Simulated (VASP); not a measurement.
# MoS2 in VASP: single point with PBEsol+D3(BJ)

Aim: the single point of MoS2 with PBEsol+D3(BJ).

All numbers are computed with VASP 6.6.1; they aren't measurements. Logs are shortened: lines on timing, memory, paths and dates and some standing lists are left out, and cuts for length are marked.

## (1) The cell of the first run

The cell holds a slab with vacuum, 3 atoms: a = 3.117 Å, b = 3.117 Å, c = 27.613 Å, α = 90.00°, β = 90.00°, γ = 120.00°.

## (2) Single point, PBEsol+D3(BJ)

File INCAR:

```
SYSTEM = MoS2
PREC = Accurate
ENCUT = 400
EDIFF = 1E-6
ISMEAR = 0
SIGMA = 0.04
LREAL = .FALSE.
LASPH = .TRUE.
NELM = 120
ALGO = Normal
ISIF = 2
LWAVE = .FALSE.
LCHARG = .TRUE.
LDIPOL = .TRUE.
IDIPOL = 3
DIPOL = 0.5 0.5 0.687
GGA = PS
IVDW = 12
LELF = .TRUE.
LVHAR = .TRUE.
LVACPOTAV = .TRUE.
NBANDS = 20
GGA_COMPAT = .FALSE.
NELMDL = -8
```

File KPOINTS:

```
Automatic mesh
0
G
  12 12 1
  0 0 0
```

File POSCAR:

```
MoS2
1.0
    3.1167678402      0.0000000000      0.0000000000
   -1.5583839201      2.6992001273      0.0000000000
    0.0000000000      0.0000000000     27.6127664622
S Mo
2 1
Direct
    0.6666666667      0.3333333333      0.6296954267
    0.6666666667      0.3333333333      0.7436653862
    0.0000000000      1.0000000000      0.6870389607
```

Potentials or basis: VASP PAW PBE potentials, release 64 (S, Mo_sv).

On the command line:

```
> cat potpaw_PBE.64/S/POTCAR potpaw_PBE.64/Mo_sv/POTCAR > POTCAR
> mpirun -np 1 vasp_std > vasp.out
```

OUTCAR:

```text
SYSTEM = MoS2
   PREC = Accurate
   ENCUT = 400
   EDIFF = 1E-6
   ISMEAR = 0
   LREAL = .FALSE.
   LASPH = .TRUE.
   NELM = 120
   ISIF = 2
   GGA = PS
   IVDW = 12
   NELMDL = -8
 IVDW          = 12

 ion  position               nearest neighbor table
   1  0.667  0.333  0.630-   3 2.40   3 2.40   3 2.40
   2  0.667  0.333  0.744-   3 2.38   3 2.38   3 2.38
   3  0.000  0.000  0.687-   2 2.38   2 2.38   2 2.38   1 2.40   1 2.40   1 2.40

  LATTYP: Found a hexagonal cell.
 ALAT       =     3.1167678402
 C/A-ratio  =     8.8594235689

  Lattice vectors:

 A1 = (   3.1167678402,   0.0000000000,   0.0000000000)
 A2 = (  -1.5583839201,   2.6992001273,   0.0000000000)
 A3 = (   0.0000000000,   0.0000000000,  27.6127664622)

Analysis of symmetry for initial positions (statically):
=====================================================================
 Subroutine PRICEL returns:
 Original cell was already a primitive cell.

 Routine SETGRP: Setting up the symmetry group for a
 hexagonal supercell.

 Subroutine GETGRP returns: Found  6 space group operations
 (whereof  6 operations were pure point group operations)
 out of a pool of 24 trial point group operations.

The static configuration has the point symmetry C_3v.

Analysis of symmetry for dynamics (positions and initial velocities):
=====================================================================
 Subroutine PRICEL returns:
 Original cell was already a primitive cell.

 Routine SETGRP: Setting up the symmetry group for a
 hexagonal supercell.

 Subroutine GETGRP returns: Found  6 space group operations
 (whereof  6 operations were pure point group operations)
 out of a pool of 24 trial point group operations.

The dynamic configuration has the point symmetry C_3v.

 Subroutine INISYM returns: Found  6 space group operations
 (whereof  6 operations are pure point group operations),
 and found     1 'primitive' translations

----------------------------------------------------------------------------------------

                                     Primitive cell

  volume of cell :     232.3001

  direct lattice vectors                    reciprocal lattice vectors
     3.116767840  0.000000000  0.000000000     0.320845200  0.185240062  0.000000000
    -1.558383920  2.699200127  0.000000000     0.000000000  0.370480125  0.000000000
     0.000000000  0.000000000 27.612766462     0.000000000  0.000000000  0.036215133
[... 81 lines left out ...]
   LREAL  =      F    real-space projection
   EDIFFG = 0.1E-04   stopping-criterion for IOM
   NSW    =      0    number of steps for IOM
   IBRION =     -1    ionic relax: 0-MD 1-quasi-New 2-CG
   NFREE  =      0    steps in history (QN), initial steepest desc. (CG)
   ISIF   =      2    stress and relaxation
   ISYM   =      2    0-nonsym 1-usesym 2-fastsym
   POTIM  = 0.5000    time-step for ionic-motion
   TEBEG  =    0.0;   TEEND  =   0.0 temperature during run
   PSTRESS=    0.0 pullay stress
   NELECT =      26.0000    total number of electrons
   NUPDOWN=      -1.0000    fix difference up-down
   EMIN   =  10.00;   EMAX   =-10.00  energy-range for DOS
   EFERMI =   0.00;   METHOD = LEGACY
   ISMEAR =     0;   SIGMA  =   0.04  broadening in eV -4-tet -1-fermi 0-gaus
   EFERMI_NEDOS =   21; number of points for ismear=-14 and -15
   IALGO  =     38    algorithm
   IMIX   =      4    mixing-type and parameters
     AMIX     =   0.40;   BMIX     =  1.00
     AMIX_MAG =   1.60;   BMIX_MAG =  1.00
  volume/ion in A,a.u.               =      77.43       522.55
  Fermi-wavevector in a.u.,A,eV,Ry     =   0.788950  1.490899  8.468838  0.622442
  Thomas-Fermi vector in A             =   1.893994
   LORBIT       =      0    0 simple, 1 ext, 2 COOP (PROOUT), +10 PAW based schemes
   GGA     = PS    functional components
   LHFCALC =     F    Hartree Fock is set to
   AEXX    =    0.0000 exact exchange contribution
   IVDW    =    12    specifies the selected vdW correction
   LEPSILON=     F    determine dielectric tensor
   LRPA    =     F    only Hartree local field effects (RPA)
 non-spin polarized calculation
 Gauss-broadening in eV      SIGMA  =   0.04
  energy-cutoff  :      400.00
  volume of cell :      232.30
 maximum number of plane-waves:      4247
   NGX = 11   NGY = 11   NGZ = 91

 dipolmoment           0.000000      0.000000     -0.000420 electrons x Angstroem

 number of electron      26.0000000 magnetization

 dipolmoment           0.000000      0.000000      0.000711 electrons x Angstroem

 Free energy of the ion-electron system (eV)
  ---------------------------------------------------
  ext. energy  EPLUGINS =         0.00000000
  ---------------------------------------------------
  free energy    TOTEN  =       -23.41483850 eV

  energy without entropy =      -23.41483850  energy(sigma->0) =      -23.41483850

 E-fermi :  -2.6593     XC(G=0):  -2.8470

 val. band max:       -2.9757229135   @ k =   0.3333   0.3333   0.0000
 cond. band min:      -1.0884596034   @ k =   0.1667   0.1667   0.0000
 fundamental gap:      1.8872633100
 Fermi energy:        -2.6592635230

 k-point     1 :       0.0000    0.0000    0.0000
  band No.  band energies     occupation
      1     -63.6677      2.00000
      2     -37.8976      2.00000
      3     -37.5997      2.00000
      4     -37.5997      2.00000
      5     -17.2616      2.00000
      6     -15.9363      2.00000
[... 426 lines left out ...]
     19       4.6009      0.00000
     20       6.6894      0.00000

------------------------ aborting loop because EDIFF is reached ----------------------------------------

 Edisp (eV)   -0.74882

 E8    (eV) :    -0.4911

  FORCE on cell =-STRESS in cart. coord.  units (eV):
  Direction    XX          YY          ZZ          XY          YZ          ZX
  --------------------------------------------------------------------------------------
  -------------------------------------------------------------------------------------
  Total      -0.28602    -0.28602    -0.68214     0.00000     0.00000     0.00000
  in kB      -1.97271    -1.97271    -4.70474     0.00000     0.00000     0.00000
  external pressure =       -2.88 kB  Pullay stress =        0.00 kB

 VOLUME and BASIS-vectors are now :
 -----------------------------------------------------------------------------
  energy-cutoff  :      400.00
  volume of cell :      232.30
      direct lattice vectors                 reciprocal lattice vectors
     3.116767840  0.000000000  0.000000000     0.320845200  0.185240062  0.000000000
    -1.558383920  2.699200127  0.000000000     0.000000000  0.370480125  0.000000000
     0.000000000  0.000000000 27.612766462     0.000000000  0.000000000  0.036215133

 POSITION                                       TOTAL-FORCE (eV/Angst)
 -----------------------------------------------------------------------------------
      1.55838      0.89973     17.38763        -0.000000     -0.000000      0.335107
      1.55838      0.89973     20.53466         0.000000      0.000000     -0.023237
      0.00000      0.00000     18.97105         0.000000     -0.000000     -0.311869
 -----------------------------------------------------------------------------------
    total drift:                                0.000000     -0.000000      0.000106

  FREE ENERGIE OF THE ION-ELECTRON SYSTEM (eV)
  ---------------------------------------------------
  free  energy   TOTEN  =       -24.1636581512 eV

  energy  without entropy=      -24.1636581512  energy(sigma->0) =      -24.16365815

 vacuum level on the upper side and lower side of the slab         2.923         2.908
```

OSZICAR:

```text
N       E                     dE             d eps       ncg     rms          rms(c)
DAV:   1     0.129517735222E+03    0.12952E+03   -0.12068E+04  1064   0.812E+02
DAV:   2    -0.141595051491E+02   -0.14368E+03   -0.14038E+03  1096   0.196E+02
DAV:   3    -0.247205499376E+02   -0.10561E+02   -0.10507E+02  1048   0.487E+01
[... 19 lines left out ...]
DAV:  23    -0.234148248688E+02   -0.17485E-04   -0.43900E-07   692   0.179E-03    0.381E-04
DAV:  24    -0.234148345949E+02   -0.97260E-05   -0.32912E-07   756   0.137E-03    0.252E-04
DAV:  25    -0.234148370349E+02   -0.24401E-05   -0.35439E-08   604   0.556E-04    0.220E-04
DAV:  26    -0.234148381570E+02   -0.11221E-05   -0.22523E-08   564   0.385E-04    0.187E-04
DAV:  27    -0.234148384986E+02   -0.34166E-06   -0.69323E-09   532   0.334E-04
   1 F= -.24163658E+02 E0= -.24163658E+02  d E =-.205575E-30
```

stdout:

```text
POSCAR found type information on POSCAR S Mo
 POSCAR found :  2 types and       3 ions
 scaLAPACK will be used
 -----------------------------------------------------------------------------
[... 23 lines left out ...]
|     Did not find any points to average over, which means that no vacuum     |
|     field-free region was found. Please increase the size of  your cell     |
|     in the dimension of the dipole correction to obtain accurate            |
|     workfunction values.                                                    |
|                                                                             |
 -----------------------------------------------------------------------------
```

Wall time 2.8 min (1 thread of Intel Xeon 8259CL, shared host); peak memory 0.28 GiB.

Results:

| Quantity | Value |
| --- | --- |
| Free energy | -24.1637 eV |
| Largest force | 0.335 eV/Å |
| Band gap on the k mesh | 1.89 eV (least direct gap 1.92 eV) |
| Dispersion energy per atom | -0.250 eV |

Forces on the atoms (eV/Å):
```
S    0.000  0.000  0.335
S    0.000  0.000 -0.023
Mo   0.000  0.000 -0.312
```

Levels at points of the mesh, in eV from the valence-band top:
| k point | band 11 | band 12 | band 13 | band 14 | band 15 | band 16 |
| --- | --- | --- | --- | --- | --- | --- |
| (0.00, 0.00, 0.00) | -1.38 | -1.38 | -0.21 | 2.94 | 2.94 | 3.18 |
| (0.50, 0.00, 0.00) | -2.04 | -0.81 | -0.69 | 2.50 | 2.96 | 3.95 |

Caveat: the PAW data sets were made with another functional, which shifts forces and pressure a little.
